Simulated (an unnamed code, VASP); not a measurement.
## Two plane-wave programs on BaTe

Contents of INCAR:

```
SYSTEM = BaTe
PREC     = Accurate       ! precision mode
ENCUT    = 500            ! plane-wave cutoff, eV
EDIFF    = 1E-6           ! SCF threshold, eV
ISMEAR   = -1             ! smearing method
SIGMA    = 0.02           ! smearing width, eV
LREAL    = .FALSE.        ! projectors in reciprocal space
LASPH    = .TRUE.         ! aspherical terms in the spheres
NELM     = 120            ! most SCF steps
ALGO     = Normal         ! electronic algorithm
ISIF     = 2              ! what is computed and relaxed
LWAVE    = .FALSE.        ! write WAVECAR
LCHARG   = .TRUE.         ! write CHGCAR
GGA      = PE             ! functional
LELF     = .TRUE.         ! ELF
LVHAR    = .TRUE.       
NBANDS   = 24             ! bands
GGA_COMPAT= .FALSE.
```

File KPOINTS:

```
regular mesh
0
G
  6 6 4
  0 0 0
```

The input POSCAR:

```
BaTe
1.0
    5.9738370715      0.0000000000      0.0000000000
   -2.9869185357      5.1734946620      0.0000000000
    0.0000000000      0.0000000000      7.0021674675
Ba Te
2 2
Direct
    0.3333333333      0.6666666667      0.2500000000
    0.6666666667      0.3333333333      0.7500000000
    0.6666666667      0.3333333333      0.2500000000
    0.3333333333      0.6666666667      0.7500000000
```

Input for the unnamed code:

```yaml
crystal:
  lattice:
    - [5.9738370715, 0.0, 0.0]
    - [-2.9869185357, 5.173494662, 0.0]
    - [0.0, 0.0, 7.0021674675]
  atoms:
    - { symbol: Ba, position: [0.3333333333, 0.6666666667, 0.25] }
    - { symbol: Ba, position: [0.6666666667, 0.3333333333, 0.75] }
    - { symbol: Te, position: [0.6666666667, 0.3333333333, 0.25] }
    - { symbol: Te, position: [0.3333333333, 0.6666666667, 0.75] }
kpoints:
  mp_grid: { grid: [6, 6, 4] }
  band_path:
    path:
      - [[0.0, 0.0, 0.0], [0.5, 0.0, 0.0], [0.333333333333, 0.333333333333, 0.0], [0.0, 0.0, 0.0], [0.0, 0.0, 0.5], [0.5, 0.0, 0.5], [0.333333333333, 0.333333333333, 0.5], [0.0, 0.0, 0.5]]
      - [[0.5, 0.0, 0.5], [0.5, 0.0, 0.0]]
      - [[0.333333333333, 0.333333333333, 0.5], [0.333333333333, 0.333333333333, 0.0]]
    npoints: 10
hamiltonian:
  xc: pbe
scf:
  occupations: { method: fermi_dirac, width: 0.02 }
  n_extra_bands: 5
output:
  forces: true
  stress: true
  eigenvalues: true
```

Alike in both runs: task single point; functional PBE; k mesh 6 × 6 × 4; occupations fermi-dirac, width 0.02 eV; no spin polarisation.

```csv
,VASP,unnamed code
version,VASP 6.6.1,unnamed code
potentials or method,"VASP PAW PBE potentials, release 64 (Ba_sv, Te)","plane waves, PAW"
plane-wave cutoff (eV),500,420
valence electrons in the cell,32,52
```

The unnamed code gave:

- gap on the k mesh at the Fermi level (eV): 1.96
- pressure (GPa): 0.0
- traceless stress, the component that is largest in VASP (GPa): 0.00

Q: Which values does VASP return?

A: gap on the k mesh at the Fermi level (eV): 1.89; pressure (GPa): 0.2; traceless stress, the component that is largest in VASP (GPa): 0.05.

VASP's potentials hold 32 valence electrons a cell and the unnamed code's 52, so a difference there can come from the potentials and not from the codes.

Spin-orbit coupling is off throughout.
